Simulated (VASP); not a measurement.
Wanted: the native input for a VASP 6.6.1 run.

| Quantity | Value |
| --- | --- |
| Task | single point |
| Functional | PBE |
| Potentials or basis | VASP PAW PBE potentials, release 64 (P, As, Sc_sv) |
| Cutoff | 500 eV |
| k mesh | 6 × 6 × 6 |
| Occupations | methfessel-paxton, width 0.2 eV |
| Spin | no spin polarisation |
| Dipole correction | no |
| Further INCAR settings | ALGO = Normal; EDIFF = 1e-06; NBANDS = 24 |

The structure of Sc2AsP lies in POSCAR:

```
Sc2AsP
1.0
    1.9064048305      1.1006633421      6.2397243366
   -1.9064048305      1.1006633421      6.2397243366
    0.0000000000     -2.2013266842      6.2397243366
P As Sc
1 1 2
Direct
    1.0000000000      0.0000000000      0.0000000000
    0.5000000000      0.5000000000      0.5000000000
    0.2525091727      0.2525091727      0.2525091727
    0.7474908273      0.7474908273      0.7474908273
```

One way to write it, as run:

INCAR

```
  PREC = Accurate
  ENCUT = 500
  EDIFF = 1E-6
  ISMEAR = 1
  SIGMA = 0.2
  LREAL = False
  LASPH = True
  NELM = 120
  ALGO = Normal
  ISIF = 2
  LWAVE = False
  LCHARG = False
  GGA = PE
  NBANDS = 24
  GGA_COMPAT = False
```

KPOINTS

```
regular mesh
0
Gamma
  6 6 6
```

Potentials or basis: VASP PAW PBE potentials, release 64 (P, As, Sc_sv).

The run is started by

```sh
$ cat potpaw_PBE.64/P/POTCAR potpaw_PBE.64/As/POTCAR potpaw_PBE.64/Sc_sv/POTCAR > POTCAR
$ mpirun -np 1 vasp_std > vasp.out
```

It gave:

```yaml
Pressure: 0.2 GPa
Largest_force: 0.098 eV/Å
Band_gap_on_the_k_mesh: zero (bands 16 and 17 overlap by 1.47 eV)
```

Wall time 2.4 min on 1 thread of Intel Xeon 8481C, with other jobs on the host, peak memory 0.35 GiB.
